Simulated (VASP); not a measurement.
Ti: single point with PBE

The system is Ti.

```xyz
1
Lattice="2.7308 0.0000 0.0000 -1.3654 2.3649 0.0000 0.0000 0.0000 2.7370" Properties=species:S:1:pos:R:3 pbc="T T T"
Ti    0.0000    0.0000    0.0000
```

The cell was generated, and may not be a known phase.

| Quantity | Value |
| --- | --- |
| Program | VASP 6.6.1 |
| Task | single point |
| Functional | PBE |
| Potentials or basis | VASP PAW PBE potentials, release 64 (Ti_sv) |
| Cutoff | 520 eV |
| k mesh | 24 × 24 × 20 |
| Occupations | gaussian, width 0.1 eV |
| Spin | no spin polarisation |

```yaml
Pressure: -0.2 GPa
Band_gap_on_the_k_mesh: zero (bands 6 and 7 overlap by 0.63 eV)
```

Levels at points of the mesh, in eV from the Fermi level:
```
           k point  band 3  band 4  band 5  band 6  band 7  band 8  band 9  band 10
(0.00, 0.00, 0.00)  -32.29  -32.29   -5.79   -1.27    1.15    1.15    3.88     3.88
(0.50, 0.00, 0.00)  -32.49  -32.41   -2.39   -0.34    0.99    1.72    3.46     4.39
(0.00, 0.00, 0.50)  -32.24  -32.24   -2.33   -0.64    1.52    1.52    2.60     2.60
(0.50, 0.00, 0.50)  -32.98  -32.43   -2.37   -1.19    1.76    4.49    4.63     6.03
```

Run time: 100 s on 1 thread of AMD EPYC 9R45 96-Core Processor (Zen 5), on a shared host, peak memory 0.21 GiB.
